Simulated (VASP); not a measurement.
A run of VASP 6.6.1 is set up as follows.

The input INCAR:

```
PREC     = Accurate       # precision mode
ENCUT    = 600            # plane-wave cutoff, eV
EDIFF    = 1E-6           # SCF threshold, eV
ISMEAR   = 0              # smearing method
SIGMA    = 0.1            # smearing width, eV
LREAL    = F              # projectors in reciprocal space
LASPH    = T              # aspherical terms in the spheres
NELM     = 120            # most SCF steps
ALGO     = Normal         # electronic algorithm
ISIF     = 2              # what is computed and relaxed
LWAVE    = F              # write WAVECAR
LCHARG   = T              # write CHGCAR
GGA      = PE             # functional
LELF     = T              # ELF
LVHAR    = T            
NBANDS   = 15             # bands
GGA_COMPAT= F
```

Contents of KPOINTS:

```
regular mesh
0
Gamma
  6 6 6
```

File POSCAR:

```
YN
1.0
    0.0000000000      2.6411945272      2.6411945272
    2.6411945272      0.0000000000      2.6411945272
    2.6411945272      2.6411945272      0.0000000000
Y N
1 1
Direct
    0.0000000000      0.0000000000      0.0000000000
    0.2500000000      0.2500000000      0.2500000000
```

Potentials or basis: VASP PAW PBE potentials, release 64 (Y_sv, N).

Launch:

```bash
$ cat potpaw_PBE.64/Y_sv/POTCAR potpaw_PBE.64/N/POTCAR > POTCAR
$ mpirun -np 1 vasp_std > vasp.out
```

(1) Predict the pressure.

(2) What does it give for the band gap on the k mesh?

## Answers

(1) -0.5 GPa.

(2) 2.05 eV, indirect (least direct gap 2.24 eV).

Time and hardware: the PBE single point behind this (2 atoms in its input) needed 12 s of wall time on one MPI rank of AMD EPYC 9R14 (Zen 4). The host was shared with other jobs.
